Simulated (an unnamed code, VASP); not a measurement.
# Pt: VASP beside the unnamed code

```
CELL_PARAMETERS angstrom
2.65098 0.00000 0.00000
-1.32549 2.29582 0.00000
0.00000 0.00000 4.90831
ATOMIC_POSITIONS crystal
Pt 0.66667 0.33333 0.75000
Pt 0.33333 0.66667 0.25000
```

Change from the starting cell: strain -0.030 along x and y, +0.030 along z, atoms carried along.

Alike in both runs: task single point; functional r2SCAN; k mesh 24 × 24 × 12; occupations gaussian, width 0.15 eV; no spin polarisation.

|  | VASP | unnamed code |
| --- | --- | --- |
| version | VASP 6.6.1 | unnamed code |
| potentials or method | VASP PAW PBE potentials, release 64 (Pt) | scalar-relativistic, plane waves, PAW |
| plane-wave cutoff (eV) | 520 | 500 |
| valence electrons in the cell | 20 | 36 |

The unnamed code gave:

```
gap on the k mesh at the Fermi level (eV)                     : none
pressure (GPa)                                                : 12.8
traceless stress, the component that is largest in VASP (GPa) : -13.00
```

Problem. Which values does VASP return?

Solution. gap on the k mesh at the Fermi level (eV): none; pressure (GPa): 13.7; traceless stress, the component that is largest in VASP (GPa): -13.44.

VASP's potentials were made for PBE, not for r2SCAN. A gap of «none» marks a metal or a gap that the smearing closes. The functional is the same, so the differences come from potentials, cutoffs and numerics. VASP's potentials hold 20 valence electrons a cell and the unnamed code's 36, so a difference there can come from the potentials and not from the codes.

Spin-orbit coupling is off throughout.

How long it took:

- unnamed code: 6.4 s of wall time on 2 threads of an Intel Xeon 6975P-C (Granite Rapids), started by `dft run input.yaml --threads 2 --pin off --max-ram 5120MiB --backend cpu --events-out ev --progress --plain --runs-dir out`.

Each time is that of a single run on a host shared with other jobs, which can slow it. A time includes anything else that the run computed. The unnamed code was a development build.
